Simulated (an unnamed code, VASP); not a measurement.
Si3N4 in VASP and in the unnamed code

```
Si N
1.0
    -3.32518    3.32518    3.32518
     3.32518   -3.32518    3.32518
     3.32518    3.32518   -3.32518
Si N
6 8
Direct
  0.25000 0.12500 0.87500
  0.87500 0.25000 0.12500
  0.75000 0.37500 0.62500
  0.62500 0.75000 0.37500
  0.12500 0.87500 0.25000
  0.37500 0.62500 0.75000
  0.56804 0.56804 0.56804
  0.43196 0.50000 0.00000
  0.50000 0.00000 0.93196
  0.00000 0.43196 0.50000
  0.93196 0.50000 0.00000
  0.06804 0.06804 0.06804
  0.00000 0.93196 0.50000
  0.50000 0.00000 0.43196
```

Alike in both runs: functional r2SCAN; k mesh 6 × 6 × 6; occupations gaussian, width 0.02 eV; no spin polarisation.

The unnamed code relaxed the structure, and its values are those at the end. VASP's run is a single point on that final structure, the one shown.

|  | VASP | unnamed code |
| --- | --- | --- |
| version | VASP 6.6.1 | unnamed code |
| potentials or method | VASP PAW PBE potentials, release 64 (Si, N) | scalar-relativistic, plane waves, PAW |
| plane-wave cutoff (eV) | 520 | 500 |
| valence electrons in the cell | 64 | 64 |

|  | VASP | unnamed code | unnamed code less VASP |
| --- | --- | --- | --- |
| gap on the k mesh at the Fermi level (eV) | 4.30 | 4.26 | -0.035 |
| least direct gap on the mesh (eV) | 4.39 | 4.35 | -0.035 |
| pressure (GPa) | -22.0 | -21.8 | +0.14 |

VASP's potentials were made for PBE, not for r2SCAN. With one functional, cell and mesh, what is left measures potentials, basis and numerics. The unnamed code's warnings: stress scf threshold loose.

How long it took:

|  | VASP | unnamed code |
| --- | --- | --- |
| wall time | not given | 38 s |
| run on | 1 core | 4 threads |
| processor | AMD EPYC 9755 | Intel Xeon at 2.5 GHz (Skylake/Cascade Lake) |
| launch command | `mpirun -np 1 vasp_std > vasp.out` | `dft run input.yaml --threads 4 --pin off --max-ram 10240MiB --backend cpu --events-out ev --progress --plain --runs-dir out` |

Each run was timed once on a shared host, so it is rough. The unnamed code's time covers its whole relaxation, of 3 steps. The unnamed code was a development build.
